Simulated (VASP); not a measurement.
# BP4 (P-6m2) in VASP: relaxation of cell and atoms with PBE

Aim: the relaxation of cell and atoms of BP4 with PBE.

Everything below comes from runs of VASP 6.6.1. Logs are shortened: lines on timing, memory, paths and dates and some standing lists are left out, and cuts for length are marked.

**1. The cell of the first run**

The structure is hexagonal, space group P-6m2 (No. 187). Conventional cell: a = 3.659 Å, b = 3.659 Å, c = 8.947 Å, α = 90.00°, β = 90.00°, γ = 120.00°. B (site symmetry -6m2) has 3 P at 2.11 Å within 2.8 Å. Within 3.0 Å of P (site symmetry 3m) lie 4 P at 2.27 to 2.40 Å. Within 2.8 Å of P (site symmetry -6m2) lie 3 B at 2.11 Å. Within 3.2 Å of P (site symmetry -6m2) lie 6 P at 2.40 Å.

The cell was generated, and may not be a known phase.

**2. Relaxation of cell and atoms, PBE**

The input, INCAR:

```
SYSTEM = BP4
PREC = Accurate
ENCUT = 1230
EDIFF = 1E-7
ISMEAR = 0
SIGMA = 0.1
LREAL = .FALSE.
LASPH = .TRUE.
NELM = 120
ALGO = Normal
ISIF = 3
LWAVE = .FALSE.
LCHARG = .FALSE.
GGA = PE
IBRION = 2
NSW = 90
EDIFFG = -0.04
GGA_COMPAT = .FALSE.
NELMIN = 4
```

The input, KPOINTS:

```
regular mesh
0
G
  6 6 2
  0 0 0
```

The input, POSCAR:

```
BP4
1.0
    3.6589675100      0.0000000000      0.0000000000
   -1.8294837600      3.1687588200      0.0000000000
    0.0000000000      0.0000000000      8.9467373100
B P
1 4
Direct
    0.6666666700      0.3333333300      0.5000000000
    0.3333333300      0.6666666700      0.1266337300
    0.3333333300      0.6666666700      0.8733662700
    0.0000000000      0.0000000000      0.5000000000
    0.6666666700      0.3333333300      0.0000000000
```

Potentials or basis: VASP PAW PBE potentials, release 64 (B_h, P).

Launch:

```sh
$ cat potpaw_PBE.64/B_h/POTCAR potpaw_PBE.64/P/POTCAR > POTCAR
$ mpirun -np 1 vasp_std > vasp.out
```

OUTCAR:

```text
SYSTEM = BP4
   PREC = Accurate
   ENCUT = 1230
   EDIFF = 1E-7
   ISMEAR = 0
   LREAL = .FALSE.
   LASPH = .TRUE.
   NELM = 120
   ISIF = 3
   GGA = PE
   IBRION = 2
   NSW = 90
   EDIFFG = -0.04
   NELMIN = 4

 ion  position               nearest neighbor table
   1  0.667  0.333  0.500-   4 2.11   4 2.11   4 2.11
   2  0.333  0.667  0.127-   3 2.27   5 2.40   5 2.40   5 2.40
   3  0.333  0.667  0.873-   2 2.27   5 2.40   5 2.40   5 2.40
   4  0.000  0.000  0.500-   1 2.11   1 2.11   1 2.11
   5  0.667  0.333  0.000-   2 2.40   3 2.40   2 2.40   3 2.40   2 2.40   3 2.40

  LATTYP: Found a hexagonal cell.
 ALAT       =     3.6589675100
 C/A-ratio  =     2.4451535264

  Lattice vectors:

 A1 = (   3.6589675100,   0.0000000000,   0.0000000000)
 A2 = (  -1.8294837600,   3.1687588200,   0.0000000000)
 A3 = (   0.0000000000,   0.0000000000,   8.9467373100)

Analysis of symmetry for initial positions (statically):
=====================================================================
 Subroutine PRICEL returns:
 Original cell was already a primitive cell.

 Routine SETGRP: Setting up the symmetry group for a
 hexagonal supercell.

 Subroutine GETGRP returns: Found 12 space group operations
 (whereof 12 operations were pure point group operations)
 out of a pool of 24 trial point group operations.

The static configuration has the point symmetry D_3h.

Analysis of symmetry for dynamics (positions and initial velocities):
=====================================================================
 Subroutine PRICEL returns:
 Original cell was already a primitive cell.

 Routine SETGRP: Setting up the symmetry group for a
 hexagonal supercell.

 Subroutine GETGRP returns: Found 12 space group operations
 (whereof 12 operations were pure point group operations)
 out of a pool of 24 trial point group operations.

The dynamic configuration has the point symmetry D_3h.

 Subroutine INISYM returns: Found 12 space group operations
 (whereof 12 operations are pure point group operations),
 and found     1 'primitive' translations

----------------------------------------------------------------------------------------

                                     Primitive cell

  volume of cell :     103.7319

  direct lattice vectors                    reciprocal lattice vectors
     3.658967510  0.000000000  0.000000000     0.273301142  0.157790488  0.000000000
    -1.829483760  3.168758820  0.000000000     0.000000000  0.315580976  0.000000000
     0.000000000  0.000000000  8.946737310     0.000000000  0.000000000  0.111772590

  length of vectors
     3.658967510  3.658967517  8.946737310     0.315580976  0.315580976  0.111772590

  position of ions in fractional coordinates (direct lattice)
     0.666666670  0.333333330  0.500000000
     0.333333330  0.666666670  0.126633730
     0.333333330  0.666666670  0.873366270
     0.000000000  0.000000000  0.500000000
     0.666666670  0.333333330  0.000000000

  ion indices of the primitive-cell ions
   primitive index   ion index
                 1           1
                 2           2
                 3           3
                 4           4
                 5           5

----------------------------------------------------------------------------------------

 KPOINTS: regular mesh

Automatic generation of k-mesh.
 Grid dimensions read from file:
 generate k-points for:    6    6    2

 Generating k-lattice:

  Cartesian coordinates                     Fractional coordinates (reciprocal lattice)
     0.045550190  0.026298415  0.000000000     0.166666667  0.000000000  0.000000000
     0.000000000  0.052596829  0.000000000     0.000000000  0.166666667  0.000000000
     0.000000000  0.000000000  0.055886295     0.000000000  0.000000000  0.500000000

  Length of vectors
     0.052596829  0.052596829  0.055886295

  Shift w.r.t. Gamma in fractional coordinates (k-lattice)
     0.000000000  0.000000000  0.000000000

 Subroutine IBZKPT returns following result:
 ===========================================

 Found     14 irreducible k-points:

 Following reciprocal coordinates:
            Coordinates               Weight
  0.000000  0.000000  0.000000      1.000000
  0.166667  0.000000  0.000000      6.000000
  0.333333 -0.000000  0.000000      6.000000
  0.500000 -0.000000  0.000000      3.000000
  0.166667  0.166667  0.000000      6.000000
  0.333333  0.166667  0.000000     12.000000
  0.333333  0.333333  0.000000      2.000000
  0.000000  0.000000  0.500000      1.000000
  0.166667  0.000000  0.500000      6.000000
  0.333333 -0.000000  0.500000      6.000000
  0.500000 -0.000000  0.500000      3.000000
  0.166667  0.166667  0.500000      6.000000
  0.333333  0.166667  0.500000     12.000000
  0.333333  0.333333  0.500000      2.000000
   k-points           NKPTS =     14   k-points in BZ     NKDIM =     14   number of bands    NBANDS=     15
   number of dos      NEDOS =    301   number of ions     NIONS =      5
   total plane-waves  NPLWV = 190512
   dimension x,y,z NGX =    42 NGY =   42 NGZ =  108
   dimension x,y,z NGXF=    84 NGYF=   84 NGZF=  216
   ions per type =               1   4
   NGX,Y,Z   is equivalent  to a cutoff of  19.08, 19.08, 20.07 a.u.
   NGXF,Y,Z  is equivalent  to a cutoff of  38.17, 38.17, 40.14 a.u.
 SYSTEM =  BP4
   PREC   = accura    normal or accurate (medium, high low for compatibility)
   ISTART =      0    job   : 0-new  1-cont  2-samecut
   ICHARG =      2    charge: 1-file 2-atom 10-const
   ISPIN  =      1    spin polarized calculation?
   LNONCOLLINEAR =      F non collinear calculations
   LSORBIT =      F    spin-orbit coupling
   LASPH  =      T    aspherical Exc in radial PAW
   ENCUT  = 1230.0 eV  90.40 Ry    9.51 a.u.  10.46 10.46 25.58*2*pi/ulx,y,z
   NELM   =    120;   NELMIN=  4; NELMDL= -5     # of ELM steps
   EDIFF  = 0.1E-06   stopping-criterion for ELM
   LREAL  =      F    real-space projection
   EDIFFG = -.4E-01   stopping-criterion for IOM
   NSW    =     90    number of steps for IOM
   IBRION =      2    ionic relax: 0-MD 1-quasi-New 2-CG
   NFREE  =      1    steps in history (QN), initial steepest desc. (CG)
   ISIF   =      3    stress and relaxation
   ISYM   =      2    0-nonsym 1-usesym 2-fastsym
   POTIM  = 0.5000    time-step for ionic-motion
   TEBEG  =    0.0;   TEEND  =   0.0 temperature during run
   PSTRESS=    0.0 pullay stress
   NELECT =      23.0000    total number of electrons
   NUPDOWN=      -1.0000    fix difference up-down
   EMIN   =  10.00;   EMAX   =-10.00  energy-range for DOS
   EFERMI =   0.00;   METHOD = LEGACY
   ISMEAR =     0;   SIGMA  =   0.10  broadening in eV -4-tet -1-fermi 0-gaus
   EFERMI_NEDOS =   21; number of points for ismear=-14 and -15
   IALGO  =     38    algorithm
   IMIX   =      4    mixing-type and parameters
     AMIX     =   0.40;   BMIX     =  1.00
     AMIX_MAG =   1.60;   BMIX_MAG =  1.00
  volume/ion in A,a.u.               =      20.75       140.00
  Fermi-wavevector in a.u.,A,eV,Ry     =   0.990862  1.872458 13.358310  0.981808
  Thomas-Fermi vector in A             =   2.122563
   LORBIT       =      0    0 simple, 1 ext, 2 COOP (PROOUT), +10 PAW based schemes
   GGA     = PE    functional components
   LHFCALC =     F    Hartree Fock is set to
   AEXX    =    0.0000 exact exchange contribution
   IVDW    =     0    specifies the selected vdW correction
   LEPSILON=     F    determine dielectric tensor
   LRPA    =     F    only Hartree local field effects (RPA)
 conjugate gradient relaxation of ions
 non-spin polarized calculation
 Gauss-broadening in eV      SIGMA  =   0.10
  energy-cutoff  :     1230.00
  volume of cell :      103.73
 maximum number of plane-waves:     10184
 NGX is ok and might be reduce to    42

--------------------------------------- Ionic step        1  -------------------------------------------

 number of electron      23.0000000 magnetization

 Free energy of the ion-electron system (eV)
  ---------------------------------------------------
  ext. energy  EPLUGINS =         0.00000000
  ---------------------------------------------------
  free energy    TOTEN  =       -24.78554531 eV

  energy without entropy =      -24.75849359  energy(sigma->0) =      -24.77201945

 E-fermi :   4.5355     XC(G=0):  -9.0203

 val. band max:        4.5075578654   @ k =   0.3333   0.1667   0.5000
 cond. band min:       4.6093769000   @ k =   0.3333  -0.0000   0.0000
 fundamental gap:      0.1018190346
 Fermi energy:         4.5355433527

 k-point     1 :       0.0000    0.0000    0.0000
  band No.  band energies     occupation
      1     -11.2493      2.00000
      2      -8.3032      2.00000
      3      -5.6780      2.00000
      4      -0.6750      2.00000
      5       0.5781      2.00000
      6       0.5781      2.00000
      7       0.6784      2.00000
      8       1.3526      2.00000
      9       1.8485      2.00000
     10       1.8485      2.00000
     11       4.8690      0.00000
     12       4.9684      0.00000
     13       5.4538      0.00000
     14       5.4557      0.00000
     15       5.5291      0.00000
[... 342 lines left out ...]
  FREE ENERGIE OF THE ION-ELECTRON SYSTEM (eV)
  ---------------------------------------------------
  free  energy   TOTEN  =       -25.2924018566 eV

  energy  without entropy=      -25.2732833781  energy(sigma->0) =      -25.28284262

[... ionic steps 4 to 20 ...]

--------------------------------------- Ionic step       21  -------------------------------------------

 number of electron      23.0000000 magnetization

------------------------ aborting loop because EDIFF is reached ----------------------------------------

  FORCE on cell =-STRESS in cart. coord.  units (eV):
  Direction    XX          YY          ZZ          XY          YZ          ZX
  --------------------------------------------------------------------------------------
  -------------------------------------------------------------------------------------
  Total        0.1378938      0.1378938     -0.0354681     -0.0000000      0.0000000      0.0000000
  in kB        2.4727683      2.4727683     -0.6360276     -0.0000000      0.0000000      0.0000000
  external PRESSURE =       1.4365030 kB  Pullay stress =       0.0000000 kB
[... 63 lines left out ...]
  energy  without entropy=      -25.9834547783  energy(sigma->0) =      -25.99855290

--------------------------------------- Ionic step       23  -------------------------------------------

 number of electron      22.9999999 magnetization

 Free energy of the ion-electron system (eV)
  ---------------------------------------------------
  ext. energy  EPLUGINS =         0.00000000
  ---------------------------------------------------
  free energy    TOTEN  =       -26.01545103 eV

  energy without entropy =      -25.98573952  energy(sigma->0) =      -26.00059528

 E-fermi :   5.4023     XC(G=0):  -9.5353

 val. band max:        5.3999030108   @ k =   0.3333  -0.0000   0.0000
 cond. band min:       5.4260386780   @ k =   0.3333  -0.0000   0.5000
 fundamental gap:      0.0261356672
 Fermi energy:         5.4023462149

 k-point     1 :       0.0000    0.0000    0.0000
  band No.  band energies     occupation
      1     -10.6774      2.00000
      2      -8.6773      2.00000
      3      -6.9118      2.00000
      4      -1.8470      2.00000
      5       0.5236      2.00000
      6       3.1537      2.00000
      7       3.4510      2.00000
      8       3.4510      2.00000
      9       4.4193      2.00000
     10       4.4193      2.00000
     11       7.1613      0.00000
     12       7.5204      0.00000
     13       7.5204      0.00000
     14       8.2900      0.00000
     15       8.2900      0.00000
[... 264 lines left out ...]
  FREE ENERGIE OF THE ION-ELECTRON SYSTEM (eV)
  ---------------------------------------------------
  free  energy   TOTEN  =       -26.0154510293 eV

  energy  without entropy=      -25.9857395235  energy(sigma->0) =      -26.00059528

 reached required accuracy - stopping structural energy minimisation
```

Run time: 22 min. Hardware: 1 thread of Intel Xeon Platinum 8259CL at 2.50GHz (Skylake/Cascade Lake), shared host; peak memory 0.52 GiB.

Results:

* Free energy: -26.0155 eV
* Relaxed volume: 18.19 Å³/atom
* Relaxed cell: a = 3.195 Å, b = 3.195 Å, c = 10.284 Å, α = 90.00°, β = 90.00°, γ = 120.00°
* Space group after relaxing (to 0.1 Å): P-6m2 (No. 187)
* Energy gained by relaxing: 246.0 meV/atom
* Ionic steps: 23
* Pressure after relaxing: 0.1 GPa
* Largest force after relaxing: 0.005 eV/Å
* Band gap on the k mesh: zero (an odd number of electrons rules out a gap without spin polarisation)

Forces in eV/Å, atoms in the order of the input:
```
B    0.000  0.000  0.000
P    0.000  0.000 -0.005
P    0.000  0.000  0.005
P    0.000  0.000  0.000
P    0.000  0.000  0.000
```

Step by step:
| step | energy change (eV) | largest force (eV/Å) | pressure (GPa) | volume (Å³) |
| --- | --- | --- | --- | --- |
| 1 | 0.0000 | 0.3317 | -7.36 | 103.73 |
| 2 | -0.5032 | 2.0876 | 2.78 | 89.95 |
| 3 | -0.5069 | 1.9620 | 1.76 | 90.85 |
| 4 | -0.8122 | 1.4395 | 5.23 | 85.66 |
| 5 | -0.8443 | 1.8834 | 6.87 | 84.34 |
| 6 | -0.8704 | 1.7021 | 10.84 | 81.66 |
| 7 | -1.1487 | 0.5272 | 5.38 | 84.71 |
| 8 | -1.2017 | 0.0741 | 2.53 | 86.27 |
| 9 | -1.2027 | 0.0368 | 2.01 | 86.59 |
| 10 | -1.2027 | 0.0046 | 2.17 | 86.49 |
| 11 | -1.2193 | 0.0062 | 1.13 | 87.43 |
| 12 | -1.2230 | 0.0071 | 0.43 | 88.11 |
| 13 | -1.2230 | 0.0109 | 0.36 | 88.19 |
| 14 | -1.2230 | 0.0128 | 0.32 | 88.23 |
| 15 | -1.2237 | 0.0359 | 0.16 | 88.43 |
| 16 | -1.2245 | 0.0978 | -0.23 | 88.95 |
| 17 | -1.2250 | 0.0941 | -0.15 | 89.00 |
| 18 | -1.2257 | 0.0858 | 0.04 | 89.11 |
| 19 | -1.2251 | 0.0736 | 0.44 | 89.32 |
| 20 | -1.2258 | 0.0815 | 0.15 | 89.17 |
| 21 | -1.2265 | 0.0723 | 0.14 | 89.35 |
| 22 | -1.2281 | 0.0455 | 0.13 | 89.88 |
| 23 | -1.2299 | 0.0051 | 0.13 | 90.94 |

Final structure:
```
B P
1.0
     3.19543    0.00000    0.00000
    -1.59771    2.76732    0.00000
     0.00000    0.00000   10.28438
B P
1 4
Direct
  0.66667 0.33333 0.50000
  0.33333 0.66667 0.14737
  0.33333 0.66667 0.85263
  0.00000 0.00000 0.50000
  0.66667 0.33333 0.00000
```

Caveat: this functional lacks dispersion, which binds layers or chains, so the pressure and a relaxed spacing across them are unreliable; an odd number of electrons without spin polarisation forces a metal; a magnetic or distorted state may lie lower.

The gap in the log of VASP goes by the Fermi energy; the results here count the filled bands.